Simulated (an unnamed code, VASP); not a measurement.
## Two plane-wave programs on Ag

```
Ag
1.0
    -1.62298    1.62298    1.62298
     1.62298   -1.62298    1.62298
     1.62298    1.62298   -1.62298
Ag
1
Direct
  0.00000 0.00000 0.00000
```

Alike in both runs: task relaxation of cell and atoms; functional LDA; k mesh 14 × 14 × 14; occupations gaussian, width 0.1 eV; no spin polarisation.

|  | VASP | unnamed code |
| --- | --- | --- |
| version | VASP 6.6.1 | unnamed code |
| potentials or method | VASP PAW LDA potentials, release 64 (Ag) | scalar-relativistic, plane waves, PAW |
| plane-wave cutoff (eV) | 500 | 420 |
| valence electrons in the cell | 11 | 19 |

VASP gave:

```
gap on the k mesh at the Fermi level, each at its own relaxed structure (eV)  : none
relaxed volume (Å³/atom)                                                      : 16.13
relaxed length of the cell vector where the two differ most in proportion (Å) : 2.757
```

Task: What did the unnamed code give for the same quantities?

Result: gap on the k mesh at the Fermi level, each at its own relaxed structure (eV): none; relaxed volume (Å³/atom): 16.11; relaxed length of the cell vector where the two differ most in proportion (Å): 2.756.

LDA's correlation is that of Perdew and Zunger in VASP and of Perdew and Wang (1992) in the unnamed code. A gap of «none» marks a metal or a gap that the smearing closes. VASP's potentials hold 11 valence electrons a cell and the unnamed code's 19, so a difference there can come from the potentials and not from the codes.

Cost of the runs:

|  | VASP | unnamed code |
| --- | --- | --- |
| wall time | not given | 4.5 s |
| run on | 1 core | 4 threads |
| processor | Intel Xeon 8259CL | Arm Neoverse N1 |
| launch command | `mpirun -np 1 vasp_std > vasp.out` | `dft run input.yaml --threads 4 --pin off --max-ram 10240MiB --backend cpu --events-out ev --progress --plain --runs-dir out` |

Each time is that of a single run on a host shared with other jobs, which can slow it. The unnamed code's time covers its whole relaxation, of 6 steps. The unnamed code was a development build.
